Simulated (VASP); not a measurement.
Runs of VASP 6.6.1 on TiTe2. Symmetry: R-3m, No. 166, trigonal system. Conventional cell: a = 3.775 Å, b = 3.775 Å, c = 20.606 Å, α = 90.00°, β = 90.00°, γ = 120.00°. Ti (site symmetry -3m) has 6 Te at 2.77 Å within 3.6 Å. Within 3.6 Å of Te (site symmetry 3m) lie 3 Ti at 2.77 Å. 

| level | k mesh | cutoff (eV) | smearing | grid for exact exchange (PRECFOCK) | share of exact exchange | second try | screening parameter | gap on the mesh (eV) | pressure (GPa) | largest force (eV/Å) |
| --- | --- | --- | --- | --- | --- | --- | --- | --- | --- | --- |
| PBEsol | 8 × 8 × 1 | 500 | fermi-dirac 0.02 eV | - | - | - | - | none | (a) | 0.05 |
| PBEsol | 6 × 6 × 6 | 500 | gaussian 0.001 eV | - | - | - | - | none | -1.9 | 0.07 |
| PBE-based screened hybrid with 75 % exact exchange | 4 × 4 × 4 | 450 | fermi-dirac 0.02 eV | Normal | 0.75 | timeout | 0.1 1/Å | (b) | -2.4 | 0.98 |
| HSE06 | 4 × 4 × 4 | 450 | fermi-dirac 0.02 eV | Normal | 0.25 | timeout | 0.2079 1/Å | none | -0.7 | 0.12 |

Alike in all rows: task single point; potentials or basis VASP PAW PBE potentials, release 64 (Ti_sv, Te); no spin polarisation; cell as given.

Task: Fill in the values left out.

Result: (a) -1.5; (b) 1.46.

Caveats: some runs use coarse meshes; the PAW data sets were made with another functional, which shifts forces and pressure a little; spin-orbit coupling is left out, which moves the levels of the heavy elements.

A k mesh can miss the band edges, and the runs leave out spin-orbit coupling on Te.

A gap of «none» marks levels without a gap at the run's occupations.

Time and hardware: 4 timed runs behind this (inputs of 3 atoms) needed 2.6 to 81 min of wall time each, on 1 to 8 MPI ranks of various AMD EPYC and Intel Xeon processors. Among them: PBEsol single point (2 runs), 2.6 to 3 min each on one MPI rank; HSE06 single point, 32 min on 8 MPI ranks. Launch command of the longest: `mpirun -np 8 vasp_std > vasp.out`. The times give a sense of scale, and aren't a controlled comparison. The hosts were shared with other jobs, which can slow a run.
